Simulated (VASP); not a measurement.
Here is a VASP 6.6.1 calculation.

The input INCAR:

```
PREC = Accurate
ENCUT = 500
EDIFF = 1E-7
ISMEAR = 0
SIGMA = 0.2
LREAL = False
LASPH = True
NELM = 120
ALGO = Normal
ISIF = 3
LWAVE = False
LCHARG = False
GGA = PE
IBRION = 2
NSW = 36
EDIFFG = -0.08
GGA_COMPAT = False
NELMIN = 4
```

File KPOINTS:

```
Automatic mesh
0
Gamma
  4 4 4
```

Contents of POSCAR:

```
ZrH5
1.0
    2.2749709700      1.3134551000      3.3611206500
   -2.2749709700      1.3134551000      3.3611206500
    0.0000000000     -2.6269102000      3.3611206500
Zr H
1 5
Direct
    0.5000000000      0.5000000000      0.5000000000
    0.5000000000      0.5000000000      0.0000000000
    0.0000000000      0.5000000000      0.5000000000
    0.5000000000      0.0000000000      0.5000000000
    0.2463316900      0.2463316900      0.2463316900
    0.7536683100      0.7536683100      0.7536683100
```

Potentials or basis: VASP PAW PBE potentials, release 64 (Zr_sv, H).

The run is started by

```bash
$ cat potpaw_PBE.64/Zr_sv/POTCAR potpaw_PBE.64/H/POTCAR > POTCAR
$ mpirun -np 1 vasp_std > vasp.out
```

Problem. Predict the relaxed volume.

Solution. 7.79 Å³/atom.

Problem. What does it give for the relaxed cell?

Solution. a = 3.845 Å, b = 3.845 Å, c = 3.845 Å, α = 67.64°, β = 67.64°, γ = 67.64°.

Problem. Estimate the space group after relaxing (to 0.1 Å).

Solution. R-3m (No. 166).

Problem. Predict the band gap on the k mesh.

Solution. Zero (an odd number of electrons rules out a gap without spin polarisation).

Final structure:
```yaml
crystal:
  lattice:
    - [2.13996, 1.23550, 2.94545]
    - [-2.13996, 1.23550, 2.94545]
    - [0.00000, -2.47101, 2.94545]
  atoms:
    - { symbol: Zr, position: [0.50000, 0.50000, 0.50000] }
    - { symbol: H, position: [0.50000, 0.50000, 0.00000] }
    - { symbol: H, position: [0.00000, 0.50000, 0.50000] }
    - { symbol: H, position: [0.50000, 0.00000, 0.50000] }
    - { symbol: H, position: [0.24729, 0.24729, 0.24729] }
    - { symbol: H, position: [0.75271, 0.75271, 0.75271] }
```

Caveat: the k points lie up to 0.46 Å⁻¹ apart in the final cell, too coarse for converged energies and pressures of a metal; the volume moved by over 15 % at a fixed basis, so the end points are rough; an odd number of electrons without spin polarisation forces a metal; a magnetic or distorted state may lie lower.

The PBE cell relaxation behind this (6 atoms in its input) needed 44 s (wall time) on one MPI rank of Intel Xeon 8481C. The host was shared with other jobs, which can slow a run.
